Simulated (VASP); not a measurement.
Runs of VASP 6.6.1 on Ta. The structure is that of space group Im-3m (No. 229), or close to it. The cells are those of the table. 

| task | level | cell | cutoff (eV) | gap on the mesh (eV) | pressure (GPa) |
| --- | --- | --- | --- | --- | --- |
| single point | r2SCAN | a = 2.904 Å, angles 109.5°, 1 atom | 550 | none | -8.1 |
| single point | r2SCAN | a = 2.866 Å, angles 109.5°, 1 atom | 550 | none | -0.7 |
| single point | PBEsol | a = 2.866 Å, angles 109.5°, 1 atom | 500 | none | -5.0 |
| electric field gradients | PBEsol | a = 2.904 Å, angles 109.5°, 1 atom | 400 | none | (a) |

Alike in all rows: potentials or basis VASP PAW PBE potentials, release 64 (Ta_pv); no spin polarisation; k mesh 14 × 14 × 14; smearing fermi-dirac 0.05 eV.

**Question.** Estimate the missing entries.

**Answer.** (a) -12.1.

Caveats: the PAW data sets were made with another functional, which shifts forces and pressure a little; spin-orbit coupling is left out, which moves the levels of the heavy elements; the cell stands under tension (at least some runs).

A k mesh can miss the band edges, and the runs leave out spin-orbit coupling on Ta.

A gap of «none» marks levels without a gap at the run's occupations.

Timing: 4 timed runs behind this took 12 s to 2.7 min of wall time each, on one MPI rank of various AMD EPYC and Intel Xeon processors. Among them: PBEsol single point, 12 s; r2SCAN single point (2 runs), 93 s to 2.7 min each. Launch command: `mpirun -np 1 vasp_std > vasp.out`. This isn't a like-for-like benchmark. The hosts were shared, so the times are rough.
